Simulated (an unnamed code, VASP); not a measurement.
# One calculation of TaN, two programs

File POSCAR:

```
TaN
1.0
    2.9361543272      0.0000000000      0.0000000000
   -1.4680771636      2.5427842368      0.0000000000
    0.0000000000      0.0000000000      5.7692371053
Ta N
2 2
Direct
    0.3333333333      0.6666666667      0.2500000000
    0.3333333333      0.6666666667      0.7500000000
    0.0000000000      0.0000000000      0.0000000000
    0.0000000000      0.0000000000      0.5000000000
```

Contents of INCAR.step1:

```
PREC     = Accurate       # precision mode
ENCUT    = 770            # plane-wave cutoff, eV
ISMEAR   = 0              # smearing method
SIGMA    = 0.15           # smearing width, eV
LREAL    = F              # projectors in reciprocal space
LASPH    = T              # aspherical terms in the spheres
NELM     = 120            # most SCF steps
NBANDS   = 26             # bands
GGA      = PE             # functional
ALGO     = Normal         # electronic algorithm
EDIFF    = 1E-5           # SCF threshold, eV
LWAVE    = T              # write WAVECAR
LCHARG   = F              # write CHGCAR
GGA_COMPAT= F
```

INCAR.step2

```
PREC     = Accurate       # precision mode
ENCUT    = 770            # plane-wave cutoff, eV
EDIFF    = 1E-6           # SCF threshold, eV
ISMEAR   = 0              # smearing method
SIGMA    = 0.15           # smearing width, eV
LREAL    = F              # projectors in reciprocal space
LASPH    = T              # aspherical terms in the spheres
NELM     = 120            # most SCF steps
ALGO     = Normal         # electronic algorithm
ISIF     = 2              # what is computed and relaxed
LWAVE    = F              # write WAVECAR
LCHARG   = F              # write CHGCAR
METAGGA  = R2SCAN         # meta-GGA
LMIXTAU  = T            
NBANDS   = 26             # bands
ISTART   = 1            
GGA_COMPAT= F
```

KPOINTS

```
Automatic mesh
0
Gamma
  12 12 6
```

Input for the unnamed code:

```yaml
crystal:
  lattice:
    - [2.9361543272, 0.0, 0.0]
    - [-1.4680771636, 2.5427842368, 0.0]
    - [0.0, 0.0, 5.7692371053]
  atoms:
    - { symbol: Ta, position: [0.3333333333, 0.6666666667, 0.25] }
    - { symbol: Ta, position: [0.3333333333, 0.6666666667, 0.75] }
    - { symbol: "N", position: [0.0, 0.0, 0.0] }
    - { symbol: "N", position: [0.0, 0.0, 0.5] }
basis:
  ecutwfc: 500
kpoints:
  mp_grid: { grid: [12, 12, 6] }
hamiltonian:
  xc: r2scan
scf:
  occupations: { method: gaussian, width: 0.15 }
output:
  forces: true
  stress: true
  eigenvalues: true
  write_density: true
  write_potential: true
  elf: true
  volumetric_format: npy
```

Alike in both runs: task single point; functional r2SCAN; k mesh 12 × 12 × 6; occupations gaussian, width 0.15 eV; no spin polarisation.

```csv
,VASP,unnamed code
version,VASP 6.6.1,unnamed code
potentials or method,"VASP PAW PBE potentials, release 64 (Ta_sv_GW, N)","scalar-relativistic, plane waves, PAW"
plane-wave cutoff (eV),770,500
valence electrons in the cell,36,36
```

```csv
,VASP,unnamed code,unnamed code less VASP
gap on the k mesh at the Fermi level (eV),none,none,-
pressure (GPa),0.0,0.0,+0.01
"traceless stress, the component that is largest in VASP (GPa)",0.12,0.01,-0.101
```

VASP's potentials were made for PBE, not for r2SCAN. A gap of «none» marks a metal or a gap that the smearing closes.

Neither program's run includes spin-orbit coupling.

Cost of the runs:

- unnamed code: 36 s of wall time on 1 thread of an Intel Xeon at 2.5 GHz (Skylake/Cascade Lake), started by `dft run input.yaml --threads 1 --pin off --max-ram 2560MiB --backend cpu --events-out ev --progress --plain --runs-dir out`.

Each time is that of a single run on a shared host, so it is rough. A run may also have computed things that aren't shown. The unnamed code was a development build.
